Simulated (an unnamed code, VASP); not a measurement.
**One calculation of CsI, two programs**

The input INCAR:

```
PREC = Accurate
ENCUT = 500
EDIFF = 1E-6
ISMEAR = -1
SIGMA = 0.05
LREAL = F
LASPH = T
NELM = 120
ALGO = Normal
ISIF = 2
LWAVE = F
LCHARG = T
GGA = PE
LELF = T
LVHAR = T
NBANDS = 15
GGA_COMPAT = F
```

KPOINTS

```
Automatic mesh
0
Gamma
  4 4 4
```

POSCAR

```
CsI
1.0
    4.5667000000      0.0000000000      0.0000000000
    0.0000000000      4.5667000000      0.0000000000
    0.0000000000      0.0000000000      4.5667000000
Cs I
1 1
Direct
    0.0000000000      0.0000000000      0.0000000000
    0.5000000000      0.5000000000      0.5000000000
```

File input.yaml:

```yaml
crystal:
  lattice:
    - [4.5667, 0.0, 0.0]
    - [0.0, 4.5667, 0.0]
    - [0.0, 0.0, 4.5667]
  atoms:
    - { symbol: Cs, position: [0.0, 0.0, 0.0] }
    - { symbol: I, position: [0.5, 0.5, 0.5] }
hamiltonian:
  xc: pbe
  pseudopotentials: { kind: paw }
kpoints:
  mp_grid: { grid: [4, 4, 4] }
scf:
  occupations: { method: fermi_dirac, width: 0.05 }
output:
  forces: true
  stress: true
  eigenvalues: true
  write_density: true
  write_potential: true
  elf: true
  volumetric_format: npy
```

Alike in both runs: task single point; functional PBE; k mesh 4 × 4 × 4; occupations fermi-dirac, width 0.05 eV; no spin polarisation.

```csv
,VASP,unnamed code
version,VASP 6.6.1,unnamed code
potentials or method,"VASP PAW PBE potentials, release 64 (Cs_sv, I)",unnamed-code PAW
plane-wave cutoff (eV),500,420
valence electrons in the cell,16,26
```

VASP gave:

- gap on the k mesh at the Fermi level (eV): 3.87
- least direct gap on the mesh (eV): 3.96
- pressure (GPa): 0.8

Q: Estimate the unnamed code's values.

A: gap on the k mesh at the Fermi level (eV): 3.89; least direct gap on the mesh (eV): 3.97; pressure (GPa): 0.8.

VASP's potentials hold 16 valence electrons a cell and the unnamed code's 26, so a difference there can come from the potentials and not from the codes.

Neither program's run includes spin-orbit coupling.

Run times:

- unnamed code: 1.1 s of wall time on 2 threads of an Arm Neoverse V2, started by `dft run input.yaml --threads 2 --pin off --max-ram 5120MiB --backend cpu --events-out ev --progress --plain --runs-dir out`.

Each time is that of a single run on a shared host, so it is rough. A time includes anything else that the run computed. The unnamed code was a development build.
